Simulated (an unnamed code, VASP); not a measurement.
Two plane-wave programs on CdSe

The input INCAR:

```
SYSTEM = CdSe
PREC = Accurate ; ENCUT = 600
EDIFF = 1E-6 ; ISMEAR = 0
SIGMA = 0.1 ; LREAL = .FALSE.
LASPH = .TRUE. ; NELM = 80
ALGO = Normal ; ISIF = 3
LWAVE = .FALSE. ; LCHARG = .FALSE.
GGA = PE ; IBRION = 2
NSW = 90 ; EDIFFG = -0.04
```

The input KPOINTS:

```
Automatic mesh
0
G
  6 6 2
  0 0 0
```

POSCAR

```
CdSe
1.0
    4.1673204800      0.0000000000      0.0000000000
   -2.0836602400      3.6090054000      0.0000000000
    0.0000000000      0.0000000000      9.1265661400
Cd Se
3 3
Direct
    0.0000000000      0.5000000000      0.1666666700
    0.5000000000      0.5000000000      0.8333333300
    0.5000000000      0.0000000000      0.5000000000
    0.5000000000      0.5000000000      0.3333333300
    0.5000000000      0.0000000000      0.0000000000
    0.0000000000      0.5000000000      0.6666666700
```

Input for the unnamed code:

```yaml
crystal:
  lattice:
    - [4.16732048, 0.0, 0.0]
    - [-2.08366024, 3.6090054, 0.0]
    - [0.0, 0.0, 9.12656614]
  atoms:
    - { symbol: Cd, position: [0.0, 0.5, 0.16666667] }
    - { symbol: Cd, position: [0.5, 0.5, 0.83333333] }
    - { symbol: Cd, position: [0.5, 0.0, 0.5] }
    - { symbol: Se, position: [0.5, 0.5, 0.33333333] }
    - { symbol: Se, position: [0.5, 0.0, 0.0] }
    - { symbol: Se, position: [0.0, 0.5, 0.66666667] }
basis:
  ecutwfc: 420
kpoints:
  mp_grid: { grid: [6, 6, 2] }
hamiltonian:
  xc: pbe
scf:
  occupations: { method: gaussian, width: 0.1 }
  lower_state_search: "off"
output:
  forces: true
  stress: true
  eigenvalues: true
relax:
  adjacent_minimum: "off"
  f_tol: 0.04
  max_steps: 70
  cell: { stress_tol: 0.4 }
```

Alike in both runs: task relaxation of cell and atoms; functional PBE; k mesh 6 × 6 × 2; occupations gaussian, width 0.1 eV; no spin polarisation.

|  | VASP | unnamed code |
| --- | --- | --- |
| version | VASP 6.6.1 | unnamed code |
| potentials or method | VASP PAW PBE potentials, release 64 (Cd, Se), cutoff 600 eV | scalar-relativistic, plane waves, PAW |
| valence electrons in the cell | 54 | 108 |

|  | VASP | unnamed code | unnamed code less VASP |
| --- | --- | --- | --- |
| gap on the k mesh at the Fermi level, each at its own relaxed structure (eV) | none | none | - |
| relaxed volume (Å³/atom) | 26.64 | 26.40 | -0.235 |
| relaxed length of the cell vector where the two differ most in proportion (Å) | 4.305 | 4.288 | -0.0173 |

A gap of «none» marks a metal or a gap that the smearing closes. VASP's potentials hold 54 valence electrons a cell and the unnamed code's 108, so a difference there can come from the potentials and not from the codes.

Noted on VASP's run: the volume moved by over 15 %.

Cost of the runs:

|  | unnamed code | VASP |
| --- | --- | --- |
| wall time | 66 s | not given |
| run on | 1 thread | 1 core |
| processor | Arm Neoverse V1 | Intel Xeon 8259CL |
| launch command | `dft run input.yaml --threads 1 --pin off --max-ram 2560MiB --backend cpu --events-out ev --progress --plain --runs-dir out` | `mpirun -np 1 vasp_std > vasp.out` |

Each time is that of a single run on a shared host, so it is rough. The unnamed code's time covers its whole relaxation, of 5 steps. The unnamed code was a development build. These times show the scale of the cost.
